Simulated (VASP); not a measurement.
# TiHg3Sb2 (P6/mmm) in VASP: notebook, part 2 of 2

VASP 6.6.1. The steps go on from the part before.

### 6 Single point, PBE

This run uses another cell than the first one, of 26.55 Å³/atom.

INCAR reads:

```
ALGO = Fast ; EDIFF = 1E-6
ENCUT = 520 ; GGA = PE
ISIF = 2 ; ISMEAR = 0
LASPH = True ; LCHARG = True
LELF = True ; LREAL = False
LVHAR = True ; LWAVE = False
NBANDS = 38 ; NELM = 60
PREC = Accurate ; SIGMA = 0.1
```

KPOINTS reads:

```
k-points
0
Gamma
  12 12 6
```

POSCAR reads:

```
TiHg3Sb2
1.0
    5.5355400187      0.0000000000      0.0000000000
   -2.7677700093      4.7939182799      0.0000000000
    0.0000000000      0.0000000000      6.0040772255
Ti Hg Sb
1 3 2
Direct
    0.0000000000      0.0000000000      0.0000000000
    0.5000000000      0.0000000000      0.5000000000
    0.5000000000      0.5000000000      0.5000000000
    0.0000000000      0.5000000000      0.5000000000
    0.3333333333      0.6666666667      0.0000000000
    0.6666666667      0.3333333333      0.0000000000
```

Potentials or basis: VASP PAW PBE potentials, release 64 (Ti_sv, Hg, Sb).

Run with:

```sh
$ cat potpaw_PBE.64/Ti_sv/POTCAR potpaw_PBE.64/Hg/POTCAR potpaw_PBE.64/Sb/POTCAR > POTCAR
$ mpirun -np 1 vasp_std > vasp.out
```

OUTCAR:

```text
EDIFF = 1E-6
   ENCUT = 520
   GGA = PE
   ISIF = 2
   ISMEAR = 0
   LASPH = True
   LREAL = False
   NELM = 60
   PREC = Accurate

 ion  position               nearest neighbor table
   1  0.000  0.000  0.000-   5 3.20   6 3.20   6 3.20   5 3.20   6 3.20   5 3.20
   2  0.500  0.000  0.500-   3 2.77   3 2.77   4 2.77   4 2.77   5 3.40   6 3.40   5 3.40   6 3.40

   3  0.500  0.500  0.500-   4 2.77   4 2.77   2 2.77   2 2.77   5 3.40   6 3.40   5 3.40   6 3.40

   4  0.000  0.500  0.500-   3 2.77   3 2.77   2 2.77   2 2.77   5 3.40   6 3.40   5 3.40   6 3.40

   5  0.333  0.667  0.000-   1 3.20   6 3.20   6 3.20   1 3.20   1 3.20   6 3.20   4 3.40   4 3.40
                             2 3.40   2 3.40   3 3.40   3 3.40
   6  0.667  0.333  0.000-   1 3.20   5 3.20   5 3.20   1 3.20   1 3.20   5 3.20   4 3.40   4 3.40
                             2 3.40   2 3.40   3 3.40   3 3.40

  LATTYP: Found a hexagonal cell.
 ALAT       =     5.5355400187
 C/A-ratio  =     1.0846416439

  Lattice vectors:

 A1 = (   5.5355400187,   0.0000000000,   0.0000000000)
 A2 = (  -2.7677700093,   4.7939182799,   0.0000000000)
[... 182 lines left out ...]
  free energy    TOTEN  =       -14.10730740 eV

  energy without entropy =      -14.07653349  energy(sigma->0) =      -14.09192044

 E-fermi :   4.8409     XC(G=0): -10.0475

 val. band max:        4.8340265592   @ k =   0.4167   0.0833   0.1667
 cond. band min:       4.8414640723   @ k =   0.2500  -0.0000   0.1667
 fundamental gap:      0.0074375131
 Fermi energy:         4.8409020866

 k-point     1 :       0.0000    0.0000    0.0000
  band No.  band energies     occupation
      1     -52.9571      2.00000
      2     -29.4980      2.00000
      3     -29.0571      2.00000
      4     -29.0571      2.00000
      5      -6.4146      2.00000
      6      -5.0109      2.00000
[... 973 lines left out ...]
     37       8.9118      0.00000
     38       8.9882      0.00000

 [... further k-points ...]
[... 5 lines left out ...]
  --------------------------------------------------------------------------------------
  -------------------------------------------------------------------------------------
  Total        0.4145467      0.4145467      0.0265600      0.0000000     -0.0000000      0.0000000
  in kB        4.1685705      4.1685705      0.2670805      0.0000000     -0.0000000      0.0000000
  external PRESSURE =       2.8680739 kB  Pullay stress =       0.0000000 kB

 VOLUME and BASIS-vectors are now :
 -----------------------------------------------------------------------------
  energy-cutoff  :      520.00
  volume of cell :      159.33
      direct lattice vectors                 reciprocal lattice vectors
     5.535540019  0.000000000  0.000000000     0.180650848  0.104298816  0.000000000
    -2.767770009  4.793918280  0.000000000     0.000000000  0.208597632  0.000000000
     0.000000000  0.000000000  6.004077225     0.000000000  0.000000000  0.166553487

 POSITION                                       TOTAL-FORCE (eV/Angst)
 -----------------------------------------------------------------------------------
      0.00000      0.00000      0.00000        -0.000000      0.000000      0.000000
      2.76777      0.00000      3.00204        -0.000000      0.000000      0.000000
      1.38389      2.39696      3.00204        -0.000000      0.000000      0.000000
     -1.38389      2.39696      3.00204        -0.000000      0.000000      0.000000
     -0.00000      3.19595      0.00000        -0.000000      0.000000      0.000000
      2.76777      1.59797      0.00000         0.000000     -0.000000      0.000000
 -----------------------------------------------------------------------------------
    total drift:                                0.000000     -0.000000     -0.000000

  FREE ENERGIE OF THE ION-ELECTRON SYSTEM (eV)
  ---------------------------------------------------
  free  energy   TOTEN  =       -14.1073073992 eV

  energy  without entropy=      -14.0765334877  energy(sigma->0) =      -14.09192044
```

stdout:

```text
POSCAR found type information on POSCAR TiHgSb
 POSCAR found :  3 types and       6 ions
 scaLAPACK will be used
 LDA part: xc-table for (Slater+PW92), standard interpolation
 POSCAR, INCAR and KPOINTS ok, starting setup
 FFT: planning ... GRIDC
 FFT: planning ... GRID_SOFT
 FFT: planning ... GRID
 WAVECAR not read
 entering main loop
WARNING in EDDRMM: call to ZHEGV failed, returncode =   8  4     20
WARNING in EDDRMM: call to ZHEGV failed, returncode =   8  4     30
WARNING in EDDRMM: call to ZHEGV failed, returncode =   6  3     17
WARNING in EDDRMM: call to ZHEGV failed, returncode =   6  3     13
WARNING in EDDRMM: call to ZHEGV failed, returncode =   6  3     33
WARNING in EDDRMM: call to ZHEGV failed, returncode =   8  4     30
WARNING in EDDRMM: call to ZHEGV failed, returncode =   8  4      5
WARNING in EDDRMM: call to ZHEGV failed, returncode =   8  4     12
WARNING in EDDRMM: call to ZHEGV failed, returncode =   6  3     21
WARNING in EDDRMM: call to ZHEGV failed, returncode =   8  4     30
WARNING in EDDRMM: call to ZHEGV failed, returncode =   8  4     38
```

It took 23 min on 1 thread of Intel Xeon Platinum 8375C at 2.90GHz (Ice Lake), shared host; peak memory 0.58 GiB.

Results:

| Property | Result |
| --- | --- |
| Free energy | -14.1073 eV |
| Pressure | 0.3 GPa |
| Band gap on the k mesh | zero (bands 29 and 30 overlap by 0.52 eV) |

Stress tensor (GPa, compression positive):
```
0.42 0.00 0.00
0.00 0.42 0.00
0.00 0.00 0.03
```

Caveat: spin-orbit coupling is left out, which moves the levels of the heavy elements.

### 7 The runs side by side

```csv
task,cell,k mesh,cutoff (eV),gap on the mesh (eV),pressure (GPa)
single point,"a = 6.812, b = 6.812, c = 3.731 Å, angles 90.0, 90.0, 120.0°, 6 atoms",3 × 3 × 6,520,none,16.1
single point,"a = 5.735, b = 5.735, c = 5.474 Å, angles 90.0, 90.0, 120.0°, 6 atoms",3 × 3 × 6,520,none,0.3
single point,"a = 5.558, b = 5.558, c = 5.883 Å, angles 90.0, 90.0, 120.0°, 6 atoms",6 × 6 × 4,520,none,0.4
relaxation of cell and atoms,"relaxed from a = 5.735, b = 5.735, c = 5.474 Å, angles 90.0, 90.0, 120.0°, 6 atoms",6 × 6 × 4,600,none,0.0
single point,"a = 5.536, b = 5.536, c = 6.004 Å, angles 90.0, 90.0, 120.0°, 6 atoms",12 × 12 × 6,520,none,0.3
```

Alike in all rows: level PBE; potentials or basis VASP PAW PBE potentials, release 64 (Ti_sv, Hg, Sb); no spin polarisation; smearing gaussian 0.1 eV.

Caveats: some runs use coarse meshes; spin-orbit coupling is left out, which moves the levels of the heavy elements; the stress differs along the axes, from 12 to 25 GPa (at least some runs).

Total energies depend on the potentials used, so only differences within one code and one set of settings carry meaning.

The gap in the log of VASP goes by the Fermi energy; the results here count the filled bands.